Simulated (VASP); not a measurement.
# In (Fm-3m) in VASP: a series of runs, part 2 of 2

VASP 6.6.1. Earlier steps stand in the parts before.

## 4. Single point, LDA

This run uses another cell than the first one, of 27.50 Å³/atom, 0.952 times its volume.

The input, INCAR:

```
SYSTEM = In
PREC = Accurate ; ENCUT = 520
EDIFF = 1E-7 ; ISMEAR = -1
SIGMA = 0.05 ; LREAL = .FALSE.
LASPH = .TRUE. ; NELM = 80
ALGO = Normal ; ISIF = 2
LWAVE = .FALSE. ; LCHARG = .FALSE.
GGA = CA ; NBANDS = 12
```

The input, KPOINTS:

```
Automatic mesh
0
G
  15 15 15
  0 0 0
```

The input, POSCAR:

```
In
1.0
    0.0000000000      2.3956139017      2.3956139017
    2.3956139017      0.0000000000      2.3956139017
    2.3956139017      2.3956139017      0.0000000000
In
1
Direct
    0.0000000000      0.0000000000      0.0000000000
```

Potentials or basis: VASP PAW LDA potentials, release 64 (In_d).

Command:

```sh
$ cat potpaw_LDA.64/In_d/POTCAR > POTCAR
$ mpirun -np 1 vasp_std > vasp.out
```

OUTCAR:

```text
SYSTEM = In
   PREC = Accurate
   ENCUT = 520
   EDIFF = 1E-7
   ISMEAR = -1
   LREAL = .FALSE.
   LASPH = .TRUE.
   NELM = 80
   ISIF = 2
   GGA = CA

 ion  position               nearest neighbor table
   1  0.000  0.000  0.000-

  LATTYP: Found a face centered cubic cell.
 ALAT       =     4.7912278034

  Lattice vectors:

 A1 = (   0.0000000000,   2.3956139017,   2.3956139017)
 A2 = (   2.3956139017,   0.0000000000,   2.3956139017)
 A3 = (   2.3956139017,   2.3956139017,   0.0000000000)

Analysis of symmetry for initial positions (statically):
=====================================================================
 Subroutine PRICEL returns:
 Original cell was already a primitive cell.

 Routine SETGRP: Setting up the symmetry group for a
 face centered cubic supercell.

 Subroutine GETGRP returns: Found 48 space group operations
 (whereof 48 operations were pure point group operations)
 out of a pool of 48 trial point group operations.

The static configuration has the point symmetry O_h .

Analysis of symmetry for dynamics (positions and initial velocities):
=====================================================================
 Subroutine PRICEL returns:
 Original cell was already a primitive cell.

 Routine SETGRP: Setting up the symmetry group for a
 face centered cubic supercell.

 Subroutine GETGRP returns: Found 48 space group operations
 (whereof 48 operations were pure point group operations)
 out of a pool of 48 trial point group operations.

The dynamic configuration has the point symmetry O_h .

 Subroutine INISYM returns: Found 48 space group operations
 (whereof 48 operations are pure point group operations),
 and found     1 'primitive' translations

----------------------------------------------------------------------------------------

                                     Primitive cell

  volume of cell :      27.4967

  direct lattice vectors                    reciprocal lattice vectors
[... 106 lines left out ...]
  volume/ion in A,a.u.               =      27.50       185.56
  Fermi-wavevector in a.u.,A,eV,Ry     =   1.275349  2.410061 22.130089  1.626516
  Thomas-Fermi vector in A             =   2.408066
   LORBIT       =      0    0 simple, 1 ext, 2 COOP (PROOUT), +10 PAW based schemes
   GGA     = CA    functional components
   LHFCALC =     F    Hartree Fock is set to
   AEXX    =    0.0000 exact exchange contribution
   IVDW    =     0    specifies the selected vdW correction
   LEPSILON=     F    determine dielectric tensor
   LRPA    =     F    only Hartree local field effects (RPA)
 non-spin polarized calculation
  energy-cutoff  :      520.00
  volume of cell :       27.50
 maximum number of plane-waves:       754
 NGX is ok and might be reduce to    28
   NGX = 13   NGY = 13   NGZ = 13

 number of electron      12.9999997 magnetization

 Free energy of the ion-electron system (eV)
  ---------------------------------------------------
  ext. energy  EPLUGINS =         0.00000000
  ---------------------------------------------------
  free energy    TOTEN  =        -3.17679833 eV

  energy without entropy =       -3.17182932  energy(sigma->0) =       -3.17431382

 E-fermi :   6.6073     XC(G=0): -10.2921

 val. band max:        6.5845157860   @ k =  -0.4667   0.4000   0.0667
 cond. band min:       6.6296441493   @ k =  -0.3333   0.4000   0.0667
 fundamental gap:      0.0451283633
 Fermi energy:         6.6073331451

 k-point     1 :       0.0000    0.0000    0.0000
  band No.  band energies     occupation
      1      -7.8337      2.00000
      2      -7.8337      2.00000
      3      -7.8337      2.00000
      4      -7.6812      2.00000
      5      -7.6812      2.00000
      6      -2.5632      2.00000
      7      16.6692      0.00000
      8      16.6692      0.00000
      9      16.6692      0.00000
     10      18.1880      0.00000
     11      20.3018      0.00000
     12      20.3018      0.00000
[... 331 lines left out ...]
 k-point    24 :       0.2000    0.1333    0.0000
  band No.  band energies     occupation
      1      -7.8761      2.00000
      2      -7.7642      2.00000
      3      -7.7601      2.00000
      4      -7.7258      2.00000
      5      -7.6465      2.00000
      6      -1.7172      2.00000
      7      12.8754      0.00000
      8      14.0885      0.00000
      9      15.0479      0.00000
     10      16.8082      0.00000
     11      18.0619      0.00000
     12      22.6039      0.00000

 [... further k-points ...]
[... 5 lines left out ...]
  --------------------------------------------------------------------------------------
  -------------------------------------------------------------------------------------
  Total       -0.7066666     -0.7066666     -0.7066666     -0.0000000     -0.0000000      0.0000000
  in kB      -41.1760482    -41.1760482    -41.1760482     -0.0000000     -0.0000000      0.0000000
  external PRESSURE =     -41.1760482 kB  Pullay stress =       0.0000000 kB

 VOLUME and BASIS-vectors are now :
 -----------------------------------------------------------------------------
  energy-cutoff  :      520.00
  volume of cell :       27.50
      direct lattice vectors                 reciprocal lattice vectors
     0.000000000  2.395613902  2.395613902    -0.208714768  0.208714768  0.208714768
     2.395613902  0.000000000  2.395613902     0.208714768 -0.208714768  0.208714768
     2.395613902  2.395613902  0.000000000     0.208714768  0.208714768 -0.208714768

 POSITION                                       TOTAL-FORCE (eV/Angst)
 -----------------------------------------------------------------------------------
      0.00000      0.00000      0.00000         0.000000      0.000000      0.000000
 -----------------------------------------------------------------------------------
    total drift:                               -0.000000     -0.000000     -0.000000

  FREE ENERGIE OF THE ION-ELECTRON SYSTEM (eV)
  ---------------------------------------------------
  free  energy   TOTEN  =        -3.1767983278 eV

  energy  without entropy=       -3.1718293161  energy(sigma->0) =       -3.17431382
```

Wall time 15 s (1 thread of Intel Xeon 6975P-C (Granite Rapids), shared host); peak memory 0.16 GiB.

Results:

```
Free energy : -3.1768 eV
Pressure    : -4.1 GPa
```

Levels at points of the mesh, in eV from the Fermi level:
```csv
k point,band 2,band 3,band 4,band 5,band 6,band 7,band 8,band 9,band 10,band 11
"(0.00, 0.00, 0.00)",-14.44,-14.44,-14.29,-14.29,-9.17,10.06,10.06,10.06,11.58,13.69
```

Caveat: spin-orbit coupling is left out, which moves the levels of the heavy elements.

## 5. Single point, PBE

This run uses another cell than the first one, of 27.50 Å³/atom, 0.952 times its volume.

The input, INCAR:

```
ALGO = Normal
EDIFF = 1E-6
ENCUT = 520
GGA = PE
ISIF = 2
ISMEAR = -1
LASPH = T
LCHARG = F
LREAL = F
LWAVE = F
NBANDS = 12
NELM = 80
PREC = Accurate
SIGMA = 0.05
```

The input, KPOINTS:

```
k-points
0
Gamma
  15 15 15
```

POSCAR is that of step 4.

Potentials or basis: VASP PAW PBE potentials, release 64 (In_d).

Command:

```sh
$ cat potpaw_PBE.64/In_d/POTCAR > POTCAR
$ mpirun -np 1 vasp_std > vasp.out
```

OUTCAR:

```text
EDIFF = 1E-6
   ENCUT = 520
   GGA = PE
   ISIF = 2
   ISMEAR = -1
   LASPH = T
   LREAL = F
   NELM = 80
   PREC = Accurate

 ion  position               nearest neighbor table
   1  0.000  0.000  0.000-

  LATTYP: Found a face centered cubic cell.
 ALAT       =     4.7912278034

  Lattice vectors:

 A1 = (   0.0000000000,   2.3956139017,   2.3956139017)
 A2 = (   2.3956139017,   0.0000000000,   2.3956139017)
 A3 = (   2.3956139017,   2.3956139017,   0.0000000000)

Analysis of symmetry for initial positions (statically):
=====================================================================
 Subroutine PRICEL returns:
 Original cell was already a primitive cell.

 Routine SETGRP: Setting up the symmetry group for a
 face centered cubic supercell.

 Subroutine GETGRP returns: Found 48 space group operations
 (whereof 48 operations were pure point group operations)
 out of a pool of 48 trial point group operations.

The static configuration has the point symmetry O_h .

Analysis of symmetry for dynamics (positions and initial velocities):
=====================================================================
 Subroutine PRICEL returns:
 Original cell was already a primitive cell.

 Routine SETGRP: Setting up the symmetry group for a
 face centered cubic supercell.

 Subroutine GETGRP returns: Found 48 space group operations
 (whereof 48 operations were pure point group operations)
 out of a pool of 48 trial point group operations.

The dynamic configuration has the point symmetry O_h .

 Subroutine INISYM returns: Found 48 space group operations
 (whereof 48 operations are pure point group operations),
 and found     1 'primitive' translations

----------------------------------------------------------------------------------------

                                     Primitive cell

  volume of cell :      27.4967

  direct lattice vectors                    reciprocal lattice vectors
     0.000000000  2.395613902  2.395613902    -0.208714768  0.208714768  0.208714768
[... 106 lines left out ...]
  Fermi-wavevector in a.u.,A,eV,Ry     =   1.275349  2.410061 22.130089  1.626516
  Thomas-Fermi vector in A             =   2.408066
   LORBIT       =      0    0 simple, 1 ext, 2 COOP (PROOUT), +10 PAW based schemes
   GGA     = PE    functional components
   LHFCALC =     F    Hartree Fock is set to
   AEXX    =    0.0000 exact exchange contribution
   IVDW    =     0    specifies the selected vdW correction
   LEPSILON=     F    determine dielectric tensor
   LRPA    =     F    only Hartree local field effects (RPA)
 non-spin polarized calculation
  energy-cutoff  :      520.00
  volume of cell :       27.50
 maximum number of plane-waves:       754
 NGX is ok and might be reduce to    28
   NGX = 13   NGY = 13   NGZ = 13

 number of electron      12.9999997 magnetization

 Free energy of the ion-electron system (eV)
  ---------------------------------------------------
  ext. energy  EPLUGINS =         0.00000000
  ---------------------------------------------------
  free energy    TOTEN  =        -2.56045553 eV

  energy without entropy =       -2.55524263  energy(sigma->0) =       -2.55784908

 E-fermi :   6.9372     XC(G=0): -10.0193

 val. band max:        6.9183681506   @ k =  -0.3333   0.4000   0.0667
 cond. band min:       6.9414862248   @ k =  -0.4667   0.4000   0.0667
 fundamental gap:      0.0231180742
 Fermi energy:         6.9372303256

 k-point     1 :       0.0000    0.0000    0.0000
  band No.  band energies     occupation
      1      -7.6159      2.00000
      2      -7.6159      2.00000
      3      -7.6159      2.00000
      4      -7.4668      2.00000
      5      -7.4668      2.00000
      6      -2.2366      2.00000
      7      17.0990      0.00000
      8      17.0990      0.00000
      9      17.0990      0.00000
     10      18.3826      0.00000
     11      20.5515      0.00000
     12      20.5515      0.00000
[... 331 lines left out ...]
 k-point    24 :       0.2000    0.1333    0.0000
  band No.  band energies     occupation
      1      -7.6577      2.00000
      2      -7.5478      2.00000
      3      -7.5437      2.00000
      4      -7.5105      2.00000
      5      -7.4327      2.00000
      6      -1.3894      2.00000
      7      13.2317      0.00000
      8      14.4610      0.00000
      9      15.4396      0.00000
     10      17.0534      0.00000
     11      18.2867      0.00000
     12      22.8707      0.00000

 [... further k-points ...]
[... 5 lines left out ...]
  --------------------------------------------------------------------------------------
  -------------------------------------------------------------------------------------
  Total       -0.0078236     -0.0078236     -0.0078236      0.0000000      0.0000000      0.0000000
  in kB       -0.4558667     -0.4558667     -0.4558667      0.0000000      0.0000000      0.0000000
  external PRESSURE =      -0.4558667 kB  Pullay stress =       0.0000000 kB

 VOLUME and BASIS-vectors are now :
 -----------------------------------------------------------------------------
  energy-cutoff  :      520.00
  volume of cell :       27.50
      direct lattice vectors                 reciprocal lattice vectors
     0.000000000  2.395613902  2.395613902    -0.208714768  0.208714768  0.208714768
     2.395613902  0.000000000  2.395613902     0.208714768 -0.208714768  0.208714768
     2.395613902  2.395613902  0.000000000     0.208714768  0.208714768 -0.208714768

 POSITION                                       TOTAL-FORCE (eV/Angst)
 -----------------------------------------------------------------------------------
      0.00000      0.00000      0.00000         0.000000      0.000000     -0.000000
 -----------------------------------------------------------------------------------
    total drift:                               -0.000000     -0.000000     -0.000000

  FREE ENERGIE OF THE ION-ELECTRON SYSTEM (eV)
  ---------------------------------------------------
  free  energy   TOTEN  =        -2.5604555251 eV

  energy  without entropy=       -2.5552426285  energy(sigma->0) =       -2.55784908
```

It took 14 s on 1 thread of Intel Xeon 6975P-C (Granite Rapids), shared host; peak memory 0.17 GiB.

Results:

- Free energy: -2.5605 eV
- Pressure: 0.0 GPa

Levels at points of the mesh, in eV from the Fermi level:
| k point | band 2 | band 3 | band 4 | band 5 | band 6 | band 7 | band 8 | band 9 | band 10 | band 11 |
| --- | --- | --- | --- | --- | --- | --- | --- | --- | --- | --- |
| (0.00, 0.00, 0.00) | -14.55 | -14.55 | -14.40 | -14.40 | -9.17 | 10.16 | 10.16 | 10.16 | 11.45 | 13.61 |

Caveat: spin-orbit coupling is left out, which moves the levels of the heavy elements.

## 6. The runs side by side

```csv
level,potentials or basis,cell,gap on the mesh (eV),pressure (GPa)
PBE,"VASP PAW PBE potentials, release 64 (In_d)","a = 3.443 Å, angles 60.0°, 1 atom",none,-1.5
PBE,"VASP PAW PBE potentials, release 64 (In_d)","a = 3.388 Å, angles 60.0°, 1 atom",none,0.0
LDA,"VASP PAW LDA potentials, release 64 (In_d)","a = 3.388 Å, angles 60.0°, 1 atom",none,-4.1
```

Alike in all rows: task single point; no spin polarisation; k mesh 15 × 15 × 15; cutoff (eV) 520; smearing fermi-dirac 0.05 eV.

Caveats: spin-orbit coupling is left out, which moves the levels of the heavy elements.

Absolute energies hang on the potentials; compare differences alone.
